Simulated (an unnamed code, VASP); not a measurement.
## Al3Ru2: VASP beside the unnamed code

File POSCAR:

```
Al3Ru2
1.0
   -3.0773144119      0.0000000000      0.0000000000
    0.0000000000     -3.0773144119      0.0000000000
    0.0000000000      0.0000000000     14.7743170207
Al Ru
6 4
Direct
    0.5000000000      0.5000000000      0.1448270075
    1.0000000000      0.0000000000      0.6279057515
    0.5000000000      0.5000000000      0.9236941551
    1.0000000000      1.0000000000      0.4406154111
    0.0000000000      0.0000000000      0.8151960919
    0.5000000000      0.5000000000      0.3321173479
    0.5000000000      0.5000000000      0.7302397332
    1.0000000000      1.0000000000      0.2471609891
    0.5000000000      0.5000000000      0.5255717698
    1.0000000000      1.0000000000      0.0424930258
```

The input INCAR.step1:

```
  PREC = Accurate
  ENCUT = 520
  ISMEAR = 0
  SIGMA = 0.15
  LREAL = False
  LASPH = True
  NELM = 60
  NBANDS = 48
  GGA = PE
  ALGO = Normal
  EDIFF = 1E-4
  LWAVE = True
  LCHARG = False
```

Contents of INCAR.step2:

```
  PREC = Accurate
  ENCUT = 520
  EDIFF = 1E-6
  ISMEAR = 0
  SIGMA = 0.15
  LREAL = False
  LASPH = True
  NELM = 60
  ALGO = Normal
  ISIF = 2
  LWAVE = False
  LCHARG = False
  METAGGA = R2SCAN
  LMIXTAU = True
  NBANDS = 48
  ISTART = 1
```

File KPOINTS:

```
regular mesh
0
Gamma
  15 15 4
```

Input for the unnamed code:

```yaml
crystal:
  lattice:
    - [-3.0773144119, 0.0, 0.0]
    - [0.0, -3.0773144119, 0.0]
    - [0.0, 0.0, 14.7743170207]
  atoms:
    - { symbol: Al, position: [0.5, 0.5, 0.1448270075] }
    - { symbol: Al, position: [1.0, 0.0, 0.6279057515] }
    - { symbol: Al, position: [0.5, 0.5, 0.9236941551] }
    - { symbol: Al, position: [1.0, 1.0, 0.4406154111] }
    - { symbol: Al, position: [0.0, 0.0, 0.8151960919] }
    - { symbol: Al, position: [0.5, 0.5, 0.3321173479] }
    - { symbol: Ru, position: [0.5, 0.5, 0.7302397332] }
    - { symbol: Ru, position: [1.0, 1.0, 0.2471609891] }
    - { symbol: Ru, position: [0.5, 0.5, 0.5255717698] }
    - { symbol: Ru, position: [1.0, 1.0, 0.0424930258] }
basis:
  ecutwfc: 500
kpoints:
  mp_grid: { grid: [15, 15, 4] }
hamiltonian:
  xc: r2scan
scf:
  occupations: { method: gaussian, width: 0.15 }
output:
  forces: true
  stress: true
  eigenvalues: true
```

Alike in both runs: task single point; functional r2SCAN; k mesh 15 × 15 × 4; occupations gaussian, width 0.15 eV; no spin polarisation.

```csv
,VASP,unnamed code
version,VASP 6.6.1,unnamed code
potentials or method,"VASP PAW PBE potentials, release 64 (Al, Ru_pv)","scalar-relativistic, plane waves, PAW"
plane-wave cutoff (eV),520,500
valence electrons in the cell,74,82
```

```csv
,VASP,unnamed code,unnamed code less VASP
gap on the k mesh at the Fermi level (eV),none,none,-
pressure (GPa),-4.9,-4.9,-0.06
"traceless stress, the component that is largest in VASP (GPa)",-2.92,-2.88,+0.042
rms of the force components (eV/Å),0.621,0.621,0.0000
```

VASP's potentials were made for PBE, not for r2SCAN. Atom by atom the forces differ by 0.008 eV/Å (rms over components). A gap of «none» marks a metal or a gap that the smearing closes. The functional is the same, so the differences come from potentials, cutoffs and numerics. VASP's potentials hold 74 valence electrons a cell and the unnamed code's 82, so a difference there can come from the potentials and not from the codes.

How long it took:

- unnamed code: 71 s of wall time on 2 threads of an Arm Neoverse V2, started by `dft run input.yaml --threads 2 --pin off --max-ram 5120MiB --backend cpu --events-out ev --progress --plain --runs-dir out`.

Each run was timed once on a host shared with other jobs, which can slow it. A run may also have computed things that aren't shown. The unnamed code was a development build.
